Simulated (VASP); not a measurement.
Here is a VASP 6.6.1 calculation.

File POSCAR:

```
AlN
1.0
    0.0000000000      2.1839940000      2.1839940000
    2.1839940000      0.0000000000      2.1839940000
    2.1839940000      2.1839940000      0.0000000000
Al N
1 1
Direct
    0.0000000000      0.0000000000      0.0000000000
    0.7500000000      0.7500000000      0.7500000000
```

INCAR.step1

```
PREC     = Accurate       # precision mode
ENCUT    = 520            # plane-wave cutoff, eV
EDIFF    = 1E-5           # SCF threshold, eV
ISMEAR   = 0              # smearing method
SIGMA    = 0.01           # smearing width, eV
LREAL    = False          # projectors in reciprocal space
LASPH    = True           # aspherical terms in the spheres
NELM     = 120            # most SCF steps
ALGO     = Normal         # electronic algorithm
ISIF     = 2              # what is computed and relaxed
LWAVE    = True           # write WAVECAR
NBANDS   = 11             # bands
GGA      = PE             # functional
GGA_COMPAT= False
```

Contents of INCAR.step2:

```
PREC     = Accurate       # precision mode
ENCUT    = 520            # plane-wave cutoff, eV
EDIFF    = 1E-6           # SCF threshold, eV
ISMEAR   = 0              # smearing method
SIGMA    = 0.01           # smearing width, eV
LREAL    = False          # projectors in reciprocal space
LASPH    = True           # aspherical terms in the spheres
NELM     = 120            # most SCF steps
ALGO     = Normal         # electronic algorithm
ISIF     = 2              # what is computed and relaxed
LWAVE    = False          # write WAVECAR
LCHARG   = True           # write CHGCAR
GGA      = PE             # functional
LHFCALC  = True           # exact exchange
AEXX     = 0.35           # exact-exchange fraction
HFSCREEN = 0.20786987370883472 # screening, 1/A
PRECFOCK = Normal       
LELF     = True           # ELF
LVHAR    = True         
NBANDS   = 11             # bands
ISTART   = 1            
GGA_COMPAT= False
```

KPOINTS

```
regular mesh
0
Gamma
  4 4 4
```

Potentials or basis: VASP PAW PBE potentials, release 64 (Al, N).

Command:

```bash
$ cat potpaw_PBE.64/Al/POTCAR potpaw_PBE.64/N/POTCAR > POTCAR
$ cp INCAR.step1 INCAR
$ mpirun -np 1 vasp_std > vasp.out
$ cp INCAR.step2 INCAR
$ mpirun -np 1 vasp_std > vasp.out
```

Problem. What does it give for the pressure?

Solution. -2.6 GPa.

Problem. Estimate the band gap on the k mesh.

Solution. 5.08 eV (least direct gap 6.14 eV).

Caveat: the k points lie up to 0.62 Å⁻¹ apart; the PAW data sets were made with another functional, which shifts forces and pressure a little. A k mesh can miss the band edges.

Run time: the VASP run behind this (2 atoms in its input) took 61 s (wall time) on one MPI rank of Intel Xeon 8481C. The host was shared, so the time is rough.
